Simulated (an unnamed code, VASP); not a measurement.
# One calculation of Be2H3, two programs

```
CELL_PARAMETERS angstrom
2.01039 1.16070 3.05190
-2.01039 1.16070 3.05190
0.00000 -2.32140 3.05190
ATOMIC_POSITIONS crystal
Be 0.36563 0.36563 0.36563
Be 0.63437 0.63437 0.63437
H 0.00000 0.31571 0.68429
H 0.68429 0.00000 0.31571
H 0.31571 0.68429 0.00000
```

Change from the starting cell: species swapped into the Ni3Se2 type (R32, No. 155).

Alike in both runs: functional PBE; k mesh 6 × 6 × 6; occupations gaussian, width 0.1 eV; no spin polarisation.

The unnamed code relaxed the structure, and its values are those at the end. VASP's run is a single point on that final structure, the one shown.

|  | VASP | unnamed code |
| --- | --- | --- |
| version | VASP 6.6.1 | unnamed code |
| potentials or method | VASP PAW PBE potentials, release 64 (Be, H) | scalar-relativistic, plane waves, PAW |
| plane-wave cutoff (eV) | 520 | 420 |
| valence electrons in the cell | 7 | 7 |

The unnamed code gave:

- gap on the k mesh at the Fermi level (eV): none
- pressure (GPa): 0.1
- rms of the force components (eV/Å): 0.004

Task: Which values does VASP return?

Result: gap on the k mesh at the Fermi level (eV): none; pressure (GPa): 0.1; rms of the force components (eV/Å): 0.009.

A gap of «none» marks a metal or a gap that the smearing closes.

Cost of the runs:

|  | unnamed code | VASP |
| --- | --- | --- |
| wall time | 12 s | not given |
| run on | 1 thread | 1 core |
| processor | AMD EPYC 9R45 (Zen 5) | Intel Xeon 6975P-C (Granite Rapids) |
| launch command | `dft run input.yaml --threads 1 --pin off --max-ram 2048MiB --backend cpu --events-out ev --progress --plain --runs-dir out` | `mpirun -np 1 vasp_std > vasp.out` |

Each run was timed once on a host shared with other jobs, which can slow it. The unnamed code's time covers its whole relaxation, of 23 steps. The unnamed code was a development build. These times show the scale of the cost.
